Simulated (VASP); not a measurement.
# WS2 in VASP: single point with PBE+D3(BJ)

Aim: the single point of WS2 with PBE+D3(BJ).

Everything below comes from runs of VASP 6.6.1. Logs are shortened: lines on timing, memory, paths and dates and some standing lists are left out, and cuts for length are marked.

### Step 1. The cell of the first run

The cell holds a slab with vacuum, 3 atoms: a = 3.227 Å, b = 3.227 Å, c = 24.054 Å, α = 90.00°, β = 90.00°, γ = 120.00°.

### Step 2. Single point, PBE+D3(BJ)

Input file INCAR:

```
SYSTEM = WS2
  PREC = Accurate
  ENCUT = 400
  EDIFF = 1E-6
  ISMEAR = 0
  SIGMA = 0.1
  LREAL = .FALSE.
  LASPH = .TRUE.
  NELM = 120
  ALGO = Normal
  ISIF = 2
  LWAVE = .FALSE.
  LCHARG = .FALSE.
  LDIPOL = .TRUE.
  IDIPOL = 3
  DIPOL = 0.5 0.5 0.253
  GGA = PE
  IVDW = 12
  NBANDS = 20
  GGA_COMPAT = .FALSE.
  NELMDL = -8
```

Input file KPOINTS:

```
regular mesh
0
G
  12 12 1
  0 0 0
```

Input file POSCAR:

```
WS2
1.0
    3.2272146421      0.0000000000      0.0000000000
   -1.6136073210      2.7948498636      0.0000000000
    0.0000000000      0.0000000000     24.0544431946
W S
1 2
Direct
    0.0000000000      0.0000000000      0.2532948651
    0.3333333333      0.6666666667      0.3195141050
    0.6666666667      0.3333333333      0.1870756252
```

Potentials or basis: VASP PAW PBE potentials, release 64 (W_sv, S).

Command:

```sh
cat potpaw_PBE.64/W_sv/POTCAR potpaw_PBE.64/S/POTCAR > POTCAR
mpirun -np 1 vasp_std > vasp.out
```

OUTCAR:

```text
SYSTEM = WS2
   PREC = Accurate
   ENCUT = 400
   EDIFF = 1E-6
   ISMEAR = 0
   LREAL = .FALSE.
   LASPH = .TRUE.
   NELM = 120
   ISIF = 2
   GGA = PE
   IVDW = 12
   NELMDL = -8
 IVDW          = 12

 ion  position               nearest neighbor table
   1  0.000  0.000  0.253-   2 2.45   3 2.45   3 2.45   2 2.45   3 2.45   2 2.45
   2  0.333  0.667  0.320-   1 2.45   1 2.45   1 2.45
   3  0.667  0.333  0.187-   1 2.45   1 2.45   1 2.45

  LATTYP: Found a hexagonal cell.
 ALAT       =     3.2272146421
 C/A-ratio  =     7.4536235926

  Lattice vectors:

 A1 = (   3.2272146421,   0.0000000000,   0.0000000000)
 A2 = (  -1.6136073210,   2.7948498636,   0.0000000000)
 A3 = (   0.0000000000,   0.0000000000,  24.0544431946)

Analysis of symmetry for initial positions (statically):
=====================================================================
 Subroutine PRICEL returns:
 Original cell was already a primitive cell.

 Routine SETGRP: Setting up the symmetry group for a
 hexagonal supercell.

 Subroutine GETGRP returns: Found 12 space group operations
 (whereof  6 operations were pure point group operations)
 out of a pool of 24 trial point group operations.

The static configuration has the point symmetry C_3v.
 The point group associated with its full space group is D_3d.

Analysis of symmetry for dynamics (positions and initial velocities):
=====================================================================
 Subroutine PRICEL returns:
 Original cell was already a primitive cell.

 Routine SETGRP: Setting up the symmetry group for a
 hexagonal supercell.

 Subroutine GETGRP returns: Found 12 space group operations
 (whereof  6 operations were pure point group operations)
 out of a pool of 24 trial point group operations.

The dynamic configuration has the point symmetry C_3v.
 The point group associated with its full space group is D_3d.

 Subroutine INISYM returns: Found 12 space group operations
 (whereof  6 operations are pure point group operations),
 and found     1 'primitive' translations

----------------------------------------------------------------------------------------

                                     Primitive cell

  volume of cell :     216.9610

  direct lattice vectors                    reciprocal lattice vectors
     3.227214642  0.000000000  0.000000000     0.309864732  0.178900486  0.000000000
    -1.613607321  2.794849864  0.000000000     0.000000000  0.357800973  0.000000000
     0.000000000  0.000000000 24.054443195     0.000000000  0.000000000  0.041572361

  length of vectors
     3.227214642  3.227214642 24.054443195     0.357800973  0.357800973  0.041572361

  position of ions in fractional coordinates (direct lattice)
     0.000000000  0.000000000  0.253294865
     0.333333333  0.666666667  0.319514105
     0.666666667  0.333333333  0.187075625

  ion indices of the primitive-cell ions
   primitive index   ion index
                 1           1
                 2           2
                 3           3

----------------------------------------------------------------------------------------

 KPOINTS: regular mesh

Automatic generation of k-mesh.
 Grid dimensions read from file:
 generate k-points for:   12   12    1

 Generating k-lattice:

  Cartesian coordinates                     Fractional coordinates (reciprocal lattice)
     0.025822061  0.014908374  0.000000000     0.083333333  0.000000000  0.000000000
     0.000000000  0.029816748  0.000000000     0.000000000  0.083333333  0.000000000
     0.000000000  0.000000000  0.041572361     0.000000000  0.000000000  1.000000000

  Length of vectors
     0.029816748  0.029816748  0.041572361

  Shift w.r.t. Gamma in fractional coordinates (k-lattice)
     0.000000000  0.000000000  0.000000000

 Subroutine IBZKPT returns following result:
 ===========================================

 Found     19 irreducible k-points:

 Following reciprocal coordinates:
            Coordinates               Weight
  0.000000  0.000000  0.000000      1.000000
  0.083333  0.000000  0.000000      6.000000
  0.166667  0.000000  0.000000      6.000000
  0.250000 -0.000000  0.000000      6.000000
  0.333333 -0.000000  0.000000      6.000000
  0.416667 -0.000000  0.000000      6.000000
[... 11 lines left out ...]
  0.333333  0.250000  0.000000     12.000000
  0.333333  0.333333  0.000000      2.000000
   k-points           NKPTS =     19   k-points in BZ     NKDIM =     19   number of bands    NBANDS=     20
   number of dos      NEDOS =    301   number of ions     NIONS =      3
   total plane-waves  NPLWV =  92160
   dimension x,y,z NGX =    24 NGY =   24 NGZ =  160
   dimension x,y,z NGXF=    48 NGYF=   48 NGZF=  320
   ions per type =               1   2
   NGX,Y,Z   is equivalent  to a cutoff of  12.36, 12.36, 11.06 a.u.
   NGXF,Y,Z  is equivalent  to a cutoff of  24.73, 24.73, 22.12 a.u.
 SYSTEM =  WS2
   PREC   = accura    normal or accurate (medium, high low for compatibility)
   ISTART =      0    job   : 0-new  1-cont  2-samecut
   ICHARG =      2    charge: 1-file 2-atom 10-const
   ISPIN  =      1    spin polarized calculation?
   LNONCOLLINEAR =      F non collinear calculations
   LSORBIT =      F    spin-orbit coupling
   LASPH  =      T    aspherical Exc in radial PAW
   ENCUT  =  400.0 eV  29.40 Ry    5.42 a.u.   5.26  5.26 39.23*2*pi/ulx,y,z
   NELM   =    120;   NELMIN=  2; NELMDL= -8     # of ELM steps
   EDIFF  = 0.1E-05   stopping-criterion for ELM
   LREAL  =      F    real-space projection
   EDIFFG = 0.1E-04   stopping-criterion for IOM
   NSW    =      0    number of steps for IOM
   IBRION =     -1    ionic relax: 0-MD 1-quasi-New 2-CG
   NFREE  =      0    steps in history (QN), initial steepest desc. (CG)
   ISIF   =      2    stress and relaxation
   ISYM   =      2    0-nonsym 1-usesym 2-fastsym
   POTIM  = 0.5000    time-step for ionic-motion
   TEBEG  =    0.0;   TEEND  =   0.0 temperature during run
   PSTRESS=    0.0 pullay stress
   NELECT =      26.0000    total number of electrons
   NUPDOWN=      -1.0000    fix difference up-down
   EMIN   =  10.00;   EMAX   =-10.00  energy-range for DOS
   EFERMI =   0.00;   METHOD = LEGACY
   ISMEAR =     0;   SIGMA  =   0.10  broadening in eV -4-tet -1-fermi 0-gaus
   EFERMI_NEDOS =   21; number of points for ismear=-14 and -15
   IALGO  =     38    algorithm
   IMIX   =      4    mixing-type and parameters
     AMIX     =   0.40;   BMIX     =  1.00
     AMIX_MAG =   1.60;   BMIX_MAG =  1.00
  volume/ion in A,a.u.               =      72.32       488.04
  Fermi-wavevector in a.u.,A,eV,Ry     =   0.807121  1.525238  8.863441  0.651445
  Thomas-Fermi vector in A             =   1.915681
   LORBIT       =      0    0 simple, 1 ext, 2 COOP (PROOUT), +10 PAW based schemes
   GGA     = PE    functional components
   LHFCALC =     F    Hartree Fock is set to
   AEXX    =    0.0000 exact exchange contribution
   IVDW    =    12    specifies the selected vdW correction
   LEPSILON=     F    determine dielectric tensor
   LRPA    =     F    only Hartree local field effects (RPA)
 non-spin polarized calculation
 Gauss-broadening in eV      SIGMA  =   0.10
  energy-cutoff  :      400.00
  volume of cell :      216.96
 maximum number of plane-waves:      3980
 NGX is ok and might be reduce to    24
   NGX = 11   NGY = 11   NGZ = 79

 dipolmoment           0.000000      0.000000     -0.000149 electrons x Angstroem

 number of electron      26.0000001 magnetization

 dipolmoment           0.000000      0.000000      0.000006 electrons x Angstroem

 Free energy of the ion-electron system (eV)
  ---------------------------------------------------
  ext. energy  EPLUGINS =         0.00000000
  ---------------------------------------------------
  free energy    TOTEN  =       -22.76807321 eV

  energy without entropy =      -22.75562201  energy(sigma->0) =      -22.76184761

 E-fermi :  -1.7988     XC(G=0):  -3.2101

 val. band max:       -1.8297008269   @ k =   0.3333   0.2500   0.0000
 cond. band min:      -1.7620679464   @ k =   0.0833   0.0000   0.0000
 fundamental gap:      0.0676328804
 Fermi energy:        -1.7987928282

 k-point     1 :       0.0000    0.0000    0.0000
  band No.  band energies     occupation
      1     -76.8281      2.00000
      2     -40.9621      2.00000
      3     -40.9621      2.00000
      4     -40.9141      2.00000
      5     -17.0605      2.00000
      6     -15.6555      2.00000
[... 12 lines left out ...]
     19       2.6630      0.00000
     20       3.2099      0.00000

 k-point     2 :       0.0833    0.0000    0.0000
  band No.  band energies     occupation
      1     -76.8272      2.00000
      2     -40.9812      2.00000
      3     -40.9666      2.00000
      4     -40.9107      2.00000
      5     -16.9471      2.00000
      6     -15.6240      2.00000
[... 12 lines left out ...]
     19       2.8237      0.00000
     20       3.3637      0.00000

 k-point     3 :       0.1667    0.0000    0.0000
  band No.  band energies     occupation
      1     -76.8247      2.00000
      2     -41.0332      2.00000
      3     -40.9789      2.00000
      4     -40.9014      2.00000
      5     -16.6235      2.00000
      6     -15.5345      2.00000
[... 12 lines left out ...]
     19       3.2726      0.00000
     20       3.7876      0.00000

 k-point     4 :       0.2500   -0.0000    0.0000
  band No.  band energies     occupation
      1     -76.8213      2.00000
      2     -41.1033      2.00000
      3     -40.9956      2.00000
      4     -40.8888      2.00000
      5     -16.1460      2.00000
      6     -15.3958      2.00000
[... 12 lines left out ...]
     19       3.9349      0.00000
     20       4.4167      0.00000

 k-point     5 :       0.3333   -0.0000    0.0000
  band No.  band energies     occupation
      1     -76.8180      2.00000
      2     -41.1726      2.00000
      3     -41.0122      2.00000
      4     -40.8760      2.00000
      5     -15.6595      2.00000
      6     -15.1772      2.00000
[... 12 lines left out ...]
     19       4.3055      0.00000
     20       4.5896      0.00000

 k-point     6 :       0.4167   -0.0000    0.0000
  band No.  band energies     occupation
      1     -76.8155      2.00000
      2     -41.2228      2.00000
      3     -41.0244      2.00000
      4     -40.8667      2.00000
      5     -15.4097      2.00000
      6     -14.8158      2.00000
[... 12 lines left out ...]
     19       3.4076      0.00000
     20       5.2415      0.00000

 k-point     7 :       0.5000   -0.0000    0.0000
  band No.  band energies     occupation
      1     -76.8146      2.00000
      2     -41.2411      2.00000
      3     -41.0288      2.00000
      4     -40.8633      2.00000
      5     -15.3505      2.00000
      6     -14.6184      2.00000
[... 12 lines left out ...]
     19       3.7003      0.00000
     20       4.9429      0.00000
[... 162 lines left out ...]
 k-point    15 :       0.3333    0.1667    0.0000
  band No.  band energies     occupation
      1     -76.8146      2.00000
      2     -41.2057      2.00000
      3     -41.0653      2.00000
      4     -40.8633      2.00000
      5     -15.1926      2.00000
      6     -14.8303      2.00000
[... 12 lines left out ...]
     19       4.4852      0.00000
     20       5.6982      0.00000

 k-point    16 :       0.4167    0.1667    0.0000
  band No.  band energies     occupation
      1     -76.8138      2.00000
      2     -41.2178      2.00000
      3     -41.0730      2.00000
      4     -40.8604      2.00000
      5     -15.1475      2.00000
      6     -14.6541      2.00000
[... 12 lines left out ...]
     19       4.1286      0.00000
     20       6.3808      0.00000

 k-point    17 :       0.2500    0.2500    0.0000
  band No.  band energies     occupation
      1     -76.8146      2.00000
      2     -41.1887      2.00000
      3     -41.0827      2.00000
      4     -40.8634      2.00000
      5     -15.0461      2.00000
      6     -14.9936      2.00000
[... 12 lines left out ...]
     19       5.2400      0.00000
     20       5.3322      0.00000

 k-point    18 :       0.3333    0.2500    0.0000
  band No.  band energies     occupation
      1     -76.8134      2.00000
      2     -41.1913      2.00000
      3     -41.1116      2.00000
      4     -40.8587      2.00000
      5     -14.9633      2.00000
      6     -14.7439      2.00000
[... 12 lines left out ...]
     19       5.2639      0.00000
     20       6.0733      0.00000

 k-point    19 :       0.3333    0.3333    0.0000
  band No.  band energies     occupation
      1     -76.8129      2.00000
      2     -41.1573      2.00000
      3     -41.1573      2.00000
      4     -40.8570      2.00000
      5     -14.7954      2.00000
      6     -14.7954      2.00000
[... 12 lines left out ...]
     19       6.3164      0.00000
     20       6.3375      0.00000

------------------------ aborting loop because EDIFF is reached ----------------------------------------

 vacuum level on the upper side and lower side of the slab       (xc-potential included)        -0.009        -0.009

 Edisp (eV)   -0.88882

 E8    (eV) :    -0.4003

  FORCE on cell =-STRESS in cart. coord.  units (eV):
  Direction    XX          YY          ZZ          XY          YZ          ZX
  --------------------------------------------------------------------------------------
  -------------------------------------------------------------------------------------
  Total      -1.88411    -1.88411    -1.51111    -0.00000     0.00000    -0.00000
  in kB     -13.91349   -13.91349   -11.15901    -0.00000     0.00000    -0.00000
  external pressure =      -13.00 kB  Pullay stress =        0.00 kB

 VOLUME and BASIS-vectors are now :
 -----------------------------------------------------------------------------
  energy-cutoff  :      400.00
  volume of cell :      216.96
      direct lattice vectors                 reciprocal lattice vectors
     3.227214642  0.000000000  0.000000000     0.309864732  0.178900486  0.000000000
    -1.613607321  2.794849864  0.000000000     0.000000000  0.357800973  0.000000000
     0.000000000  0.000000000 24.054443195     0.000000000  0.000000000  0.041572361

 POSITION                                       TOTAL-FORCE (eV/Angst)
 -----------------------------------------------------------------------------------
      0.00000      0.00000      6.09287         0.000000     -0.000000      0.000000
     -0.00000      1.86323      7.68573        -0.000000     -0.000000     -0.466002
      1.61361      0.93162      4.50000         0.000000      0.000000      0.466002
 -----------------------------------------------------------------------------------
    total drift:                                0.000000      0.000000      0.000090

  FREE ENERGIE OF THE ION-ELECTRON SYSTEM (eV)
  ---------------------------------------------------
  free  energy   TOTEN  =       -23.6568935290 eV

  energy  without entropy=      -23.6444423297  energy(sigma->0) =      -23.65066793

 vacuum level on the upper side and lower side of the slab         3.083         3.083
```

Run time: 2.6 min. Hardware: 1 thread of Intel Xeon 8259CL, shared host; peak memory 0.3 GiB.

What came out:

- Free energy: -23.6569 eV
- Largest force: 0.466 eV/Å
- Band gap on the k mesh: zero (band 13 reaches -1.15 eV, above the bottom of band 14 at -2.36 eV)
- Dispersion energy per atom: -0.296 eV

Forces on the atoms (eV/Å):
```
W    0.000  0.000  0.000
S    0.000  0.000 -0.466
S    0.000  0.000  0.466
```

Caveat: spin-orbit coupling is left out, which moves the levels of the heavy elements.
